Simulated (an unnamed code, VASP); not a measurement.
**Two plane-wave programs on ScTeI4**

File INCAR:

```
ALGO = Normal ; EDIFF = 1E-6
EDIFFG = -0.04 ; ENCUT = 600
GGA = PE ; IBRION = 2
ISIF = 3 ; ISMEAR = 0
LASPH = T ; LCHARG = F
LREAL = F ; LWAVE = F
NELM = 80 ; NSW = 90
PREC = Accurate ; SIGMA = 0.1
```

Contents of KPOINTS:

```
k-points
0
Gamma
  3 3 4
```

Contents of POSCAR:

```
ScTeI4
1.0
    6.3947193350      0.0000000000      0.0000000000
   -3.1973596675      5.5379893941      0.0000000000
    0.0000000000      0.0000000000      6.0051638215
Sc Te I
1 1 4
Direct
    0.0000000000      0.0000000000      0.5000000000
    0.0000000000      0.0000000000      0.0000000000
    0.3333333333      0.6666666667      0.7489926743
    0.3333333333      0.6666666667      0.2510073257
    0.6666666667      0.3333333333      0.7489926743
    0.6666666667      0.3333333333      0.2510073257
```

Input for the unnamed code:

```yaml
crystal:
  lattice:
    - [6.394719335, 0.0, 0.0]
    - [-3.1973596675, 5.5379893941, 0.0]
    - [0.0, 0.0, 6.0051638215]
  atoms:
    - { symbol: Sc, position: [0.0, 0.0, 0.5] }
    - { symbol: Te, position: [0.0, 0.0, 0.0] }
    - { symbol: I, position: [0.3333333333, 0.6666666667, 0.7489926743] }
    - { symbol: I, position: [0.3333333333, 0.6666666667, 0.2510073257] }
    - { symbol: I, position: [0.6666666667, 0.3333333333, 0.7489926743] }
    - { symbol: I, position: [0.6666666667, 0.3333333333, 0.2510073257] }
basis:
  ecutwfc: 420
kpoints:
  mp_grid: { grid: [3, 3, 4] }
hamiltonian:
  xc: pbe
scf:
  occupations: { method: gaussian, width: 0.1 }
  lower_state_search: "off"
output:
  forces: true
  stress: true
  eigenvalues: true
relax:
  adjacent_minimum: "off"
  f_tol: 0.04
  max_steps: 70
  cell: { stress_tol: 0.4 }
```

Change from the starting cell: species swapped into the TiB4Mo type (P6/mmm, No. 191).

Alike in both runs: task relaxation of cell and atoms; functional PBE; k mesh 3 × 3 × 4; occupations gaussian, width 0.1 eV; no spin polarisation.

|  | VASP | unnamed code |
| --- | --- | --- |
| version | VASP 6.6.1 | unnamed code |
| potentials or method | VASP PAW PBE potentials, release 64 (Sc_sv, Te, I), cutoff 600 eV | scalar-relativistic, plane waves, PAW |
| valence electrons in the cell | 45 | 95 |

The unnamed code gave:

```
gap on the k mesh at the Fermi level, each at its own relaxed structure (eV) : none
relaxed volume (Å³/atom)                                                     : 41.76
relaxed length of the cell vector where the two differ most in proportion (Å)              : 7.080
```

Problem. Estimate VASP's values.

Solution. gap on the k mesh at the Fermi level, each at its own relaxed structure (eV): none; relaxed volume (Å³/atom): 41.85; relaxed length of the cell vector where the two differ most in proportion (Å): 7.088.

A gap of «none» marks a metal or a gap that the smearing closes. VASP's potentials hold 45 valence electrons a cell and the unnamed code's 95, so a difference there can come from the potentials and not from the codes.

The k mesh is coarse, so the values compare programs but aren't converged. Spin-orbit coupling is off throughout. Noted on VASP's run: the volume moved by over 15 %.

Time and hardware:

- unnamed code: 22 s of wall time on 1 thread of an AMD EPYC 9R45 (Zen 5), started by `dft run input.yaml --threads 1 --pin off --max-ram 2560MiB --backend cpu --events-out ev --progress --plain --runs-dir out`.

Each run was timed once on a host shared with other jobs, which can slow it. The unnamed code's time covers its whole relaxation, of 7 steps. The unnamed code was a development build.
